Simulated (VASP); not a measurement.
# TiTe (Fm-3m) in VASP: notebook

Aim: see how the results for TiTe move with the level of theory and the settings. Levels: RPBE, revPBE. Tasks: relaxation of cell and atoms, single point.

All numbers are computed with VASP 6.6.1; they aren't measurements. Logs are shortened: lines on timing, memory, paths and dates and some standing lists are left out, and cuts for length are marked.

**1. The cell of the first run**

The structure is cubic, space group Fm-3m (No. 225). The conventional cell has a = 6.100 Å, b = 6.100 Å, c = 6.100 Å, α = 90.00°, β = 90.00°, γ = 90.00°. Ti (site symmetry m-3m) has 6 Te at 3.05 Å within 4.0 Å. Te (site symmetry m-3m) has 6 Ti at 3.05 Å within 4.0 Å.

**2. Relaxation of cell and atoms, RPBE**

Input file INCAR:

```
ALGO = Normal
EDIFF = 1E-7
EDIFFG = -0.01
ENCUT = 600
GGA = RP
IBRION = 2
ISIF = 3
ISMEAR = -1
LASPH = True
LCHARG = False
LREAL = False
LWAVE = False
NELM = 100
NSW = 60
PREC = Accurate
SIGMA = 0.05
```

Input file KPOINTS:

```
k-points
0
Gamma
  8 8 8
```

Input file POSCAR:

```
TiTe
1.0
    0.0000000000      3.0500668100      3.0500668100
    3.0500668100      0.0000000000      3.0500668100
    3.0500668100      3.0500668100      0.0000000000
Ti Te
1 1
Direct
    0.5000000000      0.5000000000      0.5000000000
    0.0000000000      0.0000000000      0.0000000000
```

Potentials or basis: VASP PAW PBE potentials, release 64 (Ti_sv, Te).

Run with:

```sh
> cat potpaw_PBE.64/Ti_sv/POTCAR potpaw_PBE.64/Te/POTCAR > POTCAR
> mpirun -np 1 vasp_std > vasp.out
```

OUTCAR:

```text
EDIFF = 1E-7
   EDIFFG = -0.01
   ENCUT = 600
   GGA = RP
   IBRION = 2
   ISIF = 3
   ISMEAR = -1
   LASPH = True
   LREAL = False
   NELM = 100
   NSW = 60
   PREC = Accurate

 ion  position               nearest neighbor table
   1  0.500  0.500  0.500-   2 3.05   2 3.05   2 3.05   2 3.05   2 3.05   2 3.05
   2  0.000  0.000  0.000-   1 3.05   1 3.05   1 3.05   1 3.05   1 3.05   1 3.05

  LATTYP: Found a face centered cubic cell.
 ALAT       =     6.1001336200

  Lattice vectors:

 A1 = (   0.0000000000,   3.0500668100,   3.0500668100)
 A2 = (   3.0500668100,   0.0000000000,   3.0500668100)
 A3 = (   3.0500668100,   3.0500668100,   0.0000000000)

Analysis of symmetry for initial positions (statically):
=====================================================================
 Subroutine PRICEL returns:
 Original cell was already a primitive cell.

 Routine SETGRP: Setting up the symmetry group for a
 face centered cubic supercell.

 Subroutine GETGRP returns: Found 48 space group operations
 (whereof 48 operations were pure point group operations)
 out of a pool of 48 trial point group operations.

The static configuration has the point symmetry O_h .

Analysis of symmetry for dynamics (positions and initial velocities):
=====================================================================
 Subroutine PRICEL returns:
 Original cell was already a primitive cell.

 Routine SETGRP: Setting up the symmetry group for a
 face centered cubic supercell.

 Subroutine GETGRP returns: Found 48 space group operations
 (whereof 48 operations were pure point group operations)
 out of a pool of 48 trial point group operations.

The dynamic configuration has the point symmetry O_h .

 Subroutine INISYM returns: Found 48 space group operations
 (whereof 48 operations are pure point group operations),
 and found     1 'primitive' translations

----------------------------------------------------------------------------------------

                                     Primitive cell

  volume of cell :      56.7490

  direct lattice vectors                    reciprocal lattice vectors
     0.000000000  3.050066810  3.050066810    -0.163930835  0.163930835  0.163930835
     3.050066810  0.000000000  3.050066810     0.163930835 -0.163930835  0.163930835
     3.050066810  3.050066810  0.000000000     0.163930835  0.163930835 -0.163930835

  length of vectors
     4.313445849  4.313445849  4.313445849     0.283936536  0.283936536  0.283936536

  position of ions in fractional coordinates (direct lattice)
     0.500000000  0.500000000  0.500000000
     0.000000000  0.000000000  0.000000000

  ion indices of the primitive-cell ions
   primitive index   ion index
                 1           1
                 2           2

[... 68 lines left out ...]
   LASPH  =      T    aspherical Exc in radial PAW
   ENCUT  =  600.0 eV  44.10 Ry    6.64 a.u.   8.62  8.62  8.62*2*pi/ulx,y,z
   NELM   =    100;   NELMIN=  2; NELMDL= -5     # of ELM steps
   EDIFF  = 0.1E-06   stopping-criterion for ELM
   LREAL  =      F    real-space projection
   EDIFFG = -.1E-01   stopping-criterion for IOM
   NSW    =     60    number of steps for IOM
   IBRION =      2    ionic relax: 0-MD 1-quasi-New 2-CG
   NFREE  =      1    steps in history (QN), initial steepest desc. (CG)
   ISIF   =      3    stress and relaxation
   ISYM   =      2    0-nonsym 1-usesym 2-fastsym
   POTIM  = 0.5000    time-step for ionic-motion
   TEBEG  =    0.0;   TEEND  =   0.0 temperature during run
   PSTRESS=    0.0 pullay stress
   NELECT =      18.0000    total number of electrons
   NUPDOWN=      -1.0000    fix difference up-down
   EMIN   =  10.00;   EMAX   =-10.00  energy-range for DOS
   EFERMI =   0.00;   METHOD = LEGACY
   ISMEAR =    -1;   SIGMA  =   0.05  broadening in eV -4-tet -1-fermi 0-gaus
   EFERMI_NEDOS =   21; number of points for ismear=-14 and -15
   IALGO  =     38    algorithm
   IMIX   =      4    mixing-type and parameters
     AMIX     =   0.40;   BMIX     =  1.00
     AMIX_MAG =   1.60;   BMIX_MAG =  1.00
  volume/ion in A,a.u.               =      28.37       191.48
  Fermi-wavevector in a.u.,A,eV,Ry     =   1.116468  2.109819 16.959676  1.246501
  Thomas-Fermi vector in A             =   2.253082
   LORBIT       =      0    0 simple, 1 ext, 2 COOP (PROOUT), +10 PAW based schemes
   GGA     = RP    functional components
   LHFCALC =     F    Hartree Fock is set to
   AEXX    =    0.0000 exact exchange contribution
   IVDW    =     0    specifies the selected vdW correction
   LEPSILON=     F    determine dielectric tensor
   LRPA    =     F    only Hartree local field effects (RPA)
 conjugate gradient relaxation of ions
 non-spin polarized calculation
  energy-cutoff  :      600.00
  volume of cell :       56.75
 maximum number of plane-waves:      1924
 NGX is ok and might be reduce to    36
   NGX = 17   NGY = 17   NGZ = 17

--------------------------------------- Ionic step        1  -------------------------------------------

 number of electron      18.0000002 magnetization

 Free energy of the ion-electron system (eV)
  ---------------------------------------------------
  ext. energy  EPLUGINS =         0.00000000
  ---------------------------------------------------
  free energy    TOTEN  =       -10.48926639 eV

  energy without entropy =      -10.44787500  energy(sigma->0) =      -10.46857070

 E-fermi :   6.8275     XC(G=0):  -9.4562

 val. band max:        6.8267488252   @ k =   0.1250   0.1250   0.0000
 cond. band min:       6.8432782216   @ k =   0.5000   0.5000   0.0000
 fundamental gap:      0.0165293964
 Fermi energy:         6.8275051530

 k-point     1 :       0.0000    0.0000    0.0000
  band No.  band energies     occupation
      1     -51.2993      2.00000
      2     -27.4991      2.00000
      3     -27.4991      2.00000
      4     -27.4991      2.00000
      5      -5.7549      2.00000
      6       5.2963      2.00000
      7       5.2963      2.00000
      8       5.2963      2.00000
      9       6.3566      1.99984
     10       6.3566      1.99984
     11       6.3566      1.99984
     12       6.4998      1.99716
     13       6.4998      1.99716
[... 439 lines left out ...]
--------------------------------------- Ionic step        3  -------------------------------------------

 number of electron      17.9999999 magnetization

 Free energy of the ion-electron system (eV)
  ---------------------------------------------------
  ext. energy  EPLUGINS =         0.00000000
  ---------------------------------------------------
  free energy    TOTEN  =       -10.84129629 eV

  energy without entropy =      -10.81205731  energy(sigma->0) =      -10.82667680

 E-fermi :   9.0745     XC(G=0): -10.3722

 val. band max:        9.0634070364   @ k =  -0.2500   0.1250   0.0000
 cond. band min:       9.0767961386   @ k =  -0.2500   0.2500   0.0000
 fundamental gap:      0.0133891022
 Fermi energy:         9.0744617255

 k-point     1 :       0.0000    0.0000    0.0000
  band No.  band energies     occupation
      1     -48.8456      2.00000
      2     -25.0663      2.00000
      3     -25.0663      2.00000
      4     -25.0663      2.00000
      5      -4.5393      2.00000
      6       7.6689      2.00000
      7       7.6689      2.00000
      8       7.6689      2.00000
      9       8.3457      2.00000
     10       8.3457      2.00000
     11       8.3457      2.00000
     12       8.6073      1.99982
     13       8.6073      1.99982
[... 397 lines left out ...]
  FREE ENERGIE OF THE ION-ELECTRON SYSTEM (eV)
  ---------------------------------------------------
  free  energy   TOTEN  =       -10.8412962910 eV

  energy  without entropy=      -10.8120573147  energy(sigma->0) =      -10.82667680

 reached required accuracy - stopping structural energy minimisation
```

OSZICAR:

```text
N       E                     dE             d eps       ncg     rms          rms(c)
DAV:   1     0.143825183549E+03    0.14383E+03   -0.97090E+03   754   0.149E+03
DAV:   2     0.310282345035E+01   -0.14072E+03   -0.13821E+03   769   0.372E+02
DAV:   3    -0.112362030119E+02   -0.14339E+02   -0.14073E+02  1448   0.982E+01
DAV:   4    -0.119866214299E+02   -0.75042E+00   -0.73972E+00  1000   0.199E+01
[... 39 lines left out ...]
DAV:  11    -0.108412963773E+02   -0.27708E-06   -0.42560E-07   876   0.655E-03    0.126E-02
DAV:  12    -0.108412962605E+02    0.11678E-06   -0.49480E-07   958   0.596E-03    0.326E-03
DAV:  13    -0.108412965107E+02   -0.25022E-06   -0.12265E-07   503   0.385E-03    0.172E-03
DAV:  14    -0.108412962954E+02    0.21538E-06   -0.32190E-08   407   0.228E-03    0.654E-04
DAV:  15    -0.108412962910E+02    0.43422E-08   -0.48948E-09   402   0.691E-04
   3 F= -.10841296E+02 E0= -.10826677E+02  d E =-.352030E+00
```

It took 92 s on 1 thread of Intel Xeon 6975P-C, shared host; peak memory 0.23 GiB.

Results:

```yaml
Free_energy: -10.8413 eV
Relaxed_volume: 23.22 Å³/atom
Relaxed_cell: a = 4.034 Å, b = 4.034 Å, c = 4.034 Å, α = 60.00°, β = 60.00°, γ = 60.00°
Space_group_after_relaxing_to_0.05_Å: Fm-3m (No. 225)
Energy_gained_by_relaxing: 176.0 meV/atom
Ionic_steps: 3
Pressure_after_relaxing: 0.0 GPa
```

Step by step:
```
step  energy change (eV)  largest force (eV/Å)  pressure (GPa)  volume (Å³)
   1              0.0000                0.0000           -9.06        56.75
   2             -0.3340                0.0000            3.30        44.56
   3             -0.3520                0.0000            0.01        46.43
```

Final structure:
```
CELL_PARAMETERS angstrom
0.00000 2.85273 2.85273
2.85273 0.00000 2.85273
2.85273 2.85273 0.00000
ATOMIC_POSITIONS crystal
Ti 0.50000 0.50000 0.50000
Te 0.00000 0.00000 0.00000
```

Caveat: the volume moved by over 15 % at a fixed basis, so the end points are rough; the bands computed are all filled at some k points, so no gap is given; the PAW data sets were made with another functional, which shifts forces and pressure a little; spin-orbit coupling is left out, which moves the levels of the heavy elements.

**3. Relaxation of cell and atoms, revPBE**

Changes to INCAR since step 2:

```diff
@@ -4,3 +4,3 @@
 ENCUT = 600
-GGA = RP
+GGA = RE
 IBRION = 2
```

KPOINTS is that of step 2.

POSCAR is that of step 2.

Potentials or basis: VASP PAW PBE potentials, release 64 (Ti_sv, Te).

Run with:

```sh
> cat potpaw_PBE.64/Ti_sv/POTCAR potpaw_PBE.64/Te/POTCAR > POTCAR
> mpirun -np 1 vasp_std > vasp.out
```

Run time: 1.7 min. Hardware: 1 thread of Intel Xeon 6975P-C, shared host; peak memory 0.23 GiB.

Results (log left out):

| Item | Value |
| --- | --- |
| Free energy | -10.9751 eV |
| Relaxed volume | 23.03 Å³/atom |
| Relaxed cell | a = 4.023 Å, b = 4.023 Å, c = 4.023 Å, α = 60.00°, β = 60.00°, γ = 60.00° |
| Space group after relaxing (to 0.05 Å) | Fm-3m (No. 225) |
| Energy gained by relaxing | 192.0 meV/atom |
| Ionic steps | 3 |
| Pressure after relaxing | 0.0 GPa |

The path:
```tsv
step	energy change (eV)	largest force (eV/Å)	pressure (GPa)	volume (Å³)
1	0.0000	0.0000	-9.48	56.75
2	-0.3618	0.0000	3.65	44.04
3	-0.3840	0.0000	0.04	46.05
```

Final structure:
```
Ti Te
1.0
     0.00000    2.84491    2.84491
     2.84491    0.00000    2.84491
     2.84491    2.84491    0.00000
Ti Te
1 1
Direct
  0.50000 0.50000 0.50000
  0.00000 0.00000 0.00000
```

Levels at points of the mesh, in eV from the Fermi level:
```tsv
k point	band 5	band 6	band 7	band 8	band 9	band 10	band 11	band 12	band 13
(0.00, 0.00, 0.00)	-13.66	-1.39	-1.39	-1.39	-0.74	-0.74	-0.74	-0.47	-0.47
(0.50, 0.00, 0.00)	-12.21	-6.78	-3.76	-3.76	0.34	0.34	0.59	2.26	3.33
(0.50, 0.50, 0.00)	-12.13	-5.88	-3.31	-3.31	-1.95	0.02	0.69	0.69	0.79
```

Caveat: the volume moved by over 15 % at a fixed basis, so the end points are rough; the bands computed are all filled at some k points, so no gap is given; the PAW data sets were made with another functional, which shifts forces and pressure a little; spin-orbit coupling is left out, which moves the levels of the heavy elements.

**4. Single point, revPBE**

This run uses another cell than the first one, of 23.04 Å³/atom, 0.812 times its volume.

Input file INCAR:

```
PREC     = Accurate       # precision mode
ENCUT    = 520            # plane-wave cutoff, eV
EDIFF    = 1E-6           # SCF threshold, eV
ISMEAR   = -1             # smearing method
SIGMA    = 0.05           # smearing width, eV
LREAL    = F              # projectors in reciprocal space
LASPH    = T              # aspherical terms in the spheres
NELM     = 60             # most SCF steps
ALGO     = Normal         # electronic algorithm
ISIF     = 2              # what is computed and relaxed
LWAVE    = F              # write WAVECAR
LCHARG   = T              # write CHGCAR
GGA      = RE             # functional
LELF     = T              # ELF
LVHAR    = T            
NBANDS   = 16             # bands
```

Input file KPOINTS:

```
Automatic mesh
0
Gamma
  8 8 8
```

Input file POSCAR:

```
TiTe
1.0
    0.0000000000      2.8453631919      2.8453631919
    2.8453631919      0.0000000000      2.8453631919
    2.8453631919      2.8453631919      0.0000000000
Ti Te
1 1
Direct
    0.5000000000      0.5000000000      0.5000000000
    0.0000000000      0.0000000000      0.0000000000
```

Potentials or basis: VASP PAW PBE potentials, release 64 (Ti_sv, Te).

Run with:

```sh
> cat potpaw_PBE.64/Ti_sv/POTCAR potpaw_PBE.64/Te/POTCAR > POTCAR
> mpirun -np 1 vasp_std > vasp.out
```

OUTCAR:

```text
PREC = Accurate
   ENCUT = 520
   EDIFF = 1E-6
   ISMEAR = -1
   LREAL = F
   LASPH = T
   NELM = 60
   ISIF = 2
   GGA = RE

 ion  position               nearest neighbor table
   1  0.500  0.500  0.500-   2 2.85   2 2.85   2 2.85   2 2.85   2 2.85   2 2.85
   2  0.000  0.000  0.000-   1 2.85   1 2.85   1 2.85   1 2.85   1 2.85   1 2.85

  LATTYP: Found a face centered cubic cell.
 ALAT       =     5.6907263838

  Lattice vectors:

 A1 = (   0.0000000000,   2.8453631919,   2.8453631919)
[... 641 lines left out ...]

------------------------ aborting loop because EDIFF is reached ----------------------------------------

  FORCE on cell =-STRESS in cart. coord.  units (eV):
  Direction    XX          YY          ZZ          XY          YZ          ZX
  --------------------------------------------------------------------------------------
  -------------------------------------------------------------------------------------
  Total       -0.0031356     -0.0031356     -0.0031356      0.0000000      0.0000000      0.0000000
  in kB       -0.1090405     -0.1090405     -0.1090405      0.0000000      0.0000000      0.0000000
  external PRESSURE =      -0.1090405 kB  Pullay stress =       0.0000000 kB

 VOLUME and BASIS-vectors are now :
 -----------------------------------------------------------------------------
  energy-cutoff  :      520.00
  volume of cell :       46.07
      direct lattice vectors                 reciprocal lattice vectors
     0.000000000  2.845363192  2.845363192    -0.175724491  0.175724491  0.175724491
     2.845363192  0.000000000  2.845363192     0.175724491 -0.175724491  0.175724491
     2.845363192  2.845363192  0.000000000     0.175724491  0.175724491 -0.175724491

 POSITION                                       TOTAL-FORCE (eV/Angst)
 -----------------------------------------------------------------------------------
      2.84536      2.84536      2.84536         0.000000      0.000000      0.000000
      0.00000      0.00000      0.00000        -0.000000     -0.000000     -0.000000
 -----------------------------------------------------------------------------------
    total drift:                                0.000000      0.000000      0.000000

  FREE ENERGIE OF THE ION-ELECTRON SYSTEM (eV)
  ---------------------------------------------------
  free  energy   TOTEN  =       -10.9728890389 eV

  energy  without entropy=      -10.9439513390  energy(sigma->0) =      -10.95842019
```

OSZICAR:

```text
N       E                     dE             d eps       ncg     rms          rms(c)
DAV:   1     0.140215667807E+03    0.14022E+03   -0.87887E+03   928   0.113E+03
DAV:   2     0.416477277429E+00   -0.13980E+03   -0.13523E+03   992   0.315E+02
DAV:   3    -0.117450838144E+02   -0.12162E+02   -0.11995E+02  1704   0.778E+01
DAV:   4    -0.122323267578E+02   -0.48724E+00   -0.48618E+00  1088   0.137E+01
DAV:   5    -0.122512908434E+02   -0.18964E-01   -0.18963E-01  1408   0.243E+00    0.871E+00
DAV:   6    -0.111331607316E+02    0.11181E+01   -0.96474E+00  1128   0.258E+01    0.378E+00
DAV:   7    -0.109791249932E+02    0.15404E+00   -0.93979E-01   984   0.101E+01    0.220E+00
DAV:   8    -0.109759599070E+02    0.31651E-02   -0.83443E-02  1216   0.222E+00    0.424E-01
DAV:   9    -0.109726925034E+02    0.32674E-02   -0.15061E-02  1056   0.125E+00    0.169E-01
DAV:  10    -0.109728423263E+02   -0.14982E-03   -0.54924E-04  1176   0.178E-01    0.954E-02
DAV:  11    -0.109728860559E+02   -0.43730E-04   -0.87044E-05  1192   0.837E-02    0.412E-02
DAV:  12    -0.109728909884E+02   -0.49325E-05   -0.18181E-05  1200   0.486E-02    0.181E-02
DAV:  13    -0.109728895846E+02    0.14038E-05   -0.10194E-06   800   0.814E-03    0.447E-03
DAV:  14    -0.109728890389E+02    0.54568E-06   -0.51105E-07   544   0.845E-03
   1 F= -.10972889E+02 E0= -.10958420E+02  d E =-.289377E-01
```

stdout:

```text
POSCAR found type information on POSCAR TiTe
 POSCAR found :  2 types and       2 ions
 scaLAPACK will be used
 -----------------------------------------------------------------------------
|                                                                             |
|                                                                             |
|     You enforced a specific xc type in the INCAR file but a different       |
|     I HOPE YOU KNOW WHAT YOU ARE DOING!                                     |
|                                                                             |
 -----------------------------------------------------------------------------

 LDA part: xc-table for (Slater+PW92), standard interpolation
 POSCAR, INCAR and KPOINTS ok, starting setup
 FFT: planning ... GRIDC
 FFT: planning ... GRID_SOFT
 FFT: planning ... GRID
 WAVECAR not read
 entering main loop
```

Run time: 19 s. Hardware: 1 thread of Intel Xeon Platinum 8488C (Sapphire Rapids), shared host; peak memory 0.17 GiB.

Results:

| Quantity | Value |
| --- | --- |
| Free energy | -10.9729 eV |
| Pressure | 0.0 GPa |
| Band gap on the k mesh | zero (band 9 reaches 9.48 eV, above the bottom of band 10 at 8.40 eV) |

Caveat: the PAW data sets were made with another functional, which shifts forces and pressure a little; spin-orbit coupling is left out, which moves the levels of the heavy elements.

(Continued in part 2 of 2.)
